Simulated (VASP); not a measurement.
Crystal: TiCo.

```xyz
2
Lattice="2.9861 0.0000 0.0000 0.0000 2.9861 0.0000 0.0000 0.0000 2.9861" Properties=species:S:1:pos:R:3 pbc="T T T"
Co    1.4931    1.4931    1.4931
Ti    0.0000    0.0000    0.0000
```

- Program: VASP 6.6.1
- Task: relaxation of cell and atoms
- Functional: PBEsol
- Dispersion: D3(BJ)
- Potentials or basis: VASP PAW PBE potentials, release 64 (Co, Ti_sv)
- Cutoff: 600 eV
- k mesh: 9 × 9 × 9
- Occupations: fermi-dirac, width 0.05 eV
- Spin: collinear spin, ferromagnetic start
- Starting moments: [2.0, 1.0] μB

At the start: pressure -14.9 GPa; volume 13.31 Å³/atom.

Q: Where does the relaxation end?

A: Over 4 steps the energy falls by 57.3 meV/atom and the volume is 12.18 Å³/atom (-8.5 %); space group Pm-3m (No. 221, to 0.1 Å) before and after; moment 0.52 μB per cell.

The path:
```csv
step,energy change (eV),largest force (eV/Å),pressure (GPa),volume (Å³)
1,0.0000,0.0000,-14.93,26.63
2,0.0402,0.0000,24.20,22.13
3,-0.1146,0.0000,-0.29,24.40
4,-0.1147,0.0000,0.02,24.36
```

Final structure:
```xyz
2
Lattice="2.8988 0.0000 0.0000 0.0000 2.8988 0.0000 0.0000 0.0000 2.8988" Properties=species:S:1:pos:R:3 pbc="T T T"
Co    1.4494    1.4494    1.4494
Ti    0.0000    0.0000    0.0000
```

Caveat: the PAW data sets were made with another functional, which shifts forces and pressure a little.

Timing: the PBEsol+D3(BJ) cell relaxation behind this (2 atoms in its input) took 64 s (wall time) on one MPI rank of Intel Xeon Platinum 8488C (Sapphire Rapids). The command was `mpirun -np 1 vasp_std > vasp.out`. The host was shared, so the time is rough.
